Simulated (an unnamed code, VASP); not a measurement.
## ScZnC4N4 in VASP and in the unnamed code

```
Sc Zn C N
1.0
     6.22092    0.00000    0.00000
     0.00000    6.22092    0.00000
     0.00000    0.00000    6.22092
Sc Zn C N
1 1 4 4
Direct
  0.00000 0.00000 0.00000
  0.50000 0.50000 0.50000
  0.20976 0.20976 0.20976
  0.20976 0.79024 0.79024
  0.79024 0.20976 0.79024
  0.79024 0.79024 0.20976
  0.31831 0.31831 0.31831
  0.31831 0.68169 0.68169
  0.68169 0.31831 0.68169
  0.68169 0.68169 0.31831
```

Alike in both runs: functional PBE; k mesh 4 × 4 × 4; occupations gaussian, width 0.1 eV; no spin polarisation.

The unnamed code relaxed the structure, and its values are those at the end. VASP's run is a single point on that final structure, the one shown.

|  | VASP | unnamed code |
| --- | --- | --- |
| version | VASP 6.6.1 | unnamed code |
| potentials or method | VASP PAW PBE potentials, release 64 (Sc_sv, Zn, C, N) | scalar-relativistic, plane waves, PAW |
| plane-wave cutoff (eV) | 520 | 420 |
| valence electrons in the cell | 59 | 59 |

|  | VASP | unnamed code | unnamed code less VASP |
| --- | --- | --- | --- |
| gap on the k mesh at the Fermi level (eV) | none | none | - |
| pressure (GPa) | 0.8 | 0.4 | -0.43 |
| rms of the force components (eV/Å) | 0.174 | 0.011 | -0.1629 |

A gap of «none» marks a metal or a gap that the smearing closes. One of these differences is far larger than is usual between the two programs; its cause wasn't traced. The functional is the same, so the differences come from potentials, cutoffs and numerics.

Noted on VASP's run: the standard files for N, O and F lose accuracy on very short bonds.

Time and hardware:

|  | VASP | unnamed code |
| --- | --- | --- |
| wall time | not given | 45 s |
| run on | 1 core | 1 thread |
| processor | virtual AMD Turin | Intel Xeon Platinum 8375C (Ice Lake) |
| launch command | `mpirun -np 1 vasp_std > vasp.out` | `dft run input.yaml --threads 1 --pin off --max-ram 2560MiB --backend cpu --events-out ev --progress --plain --runs-dir out` |

Each run was timed once on a shared host, so it is rough. The unnamed code's time covers its whole relaxation, of 6 steps. The unnamed code was a development build. These times show the scale of the cost.
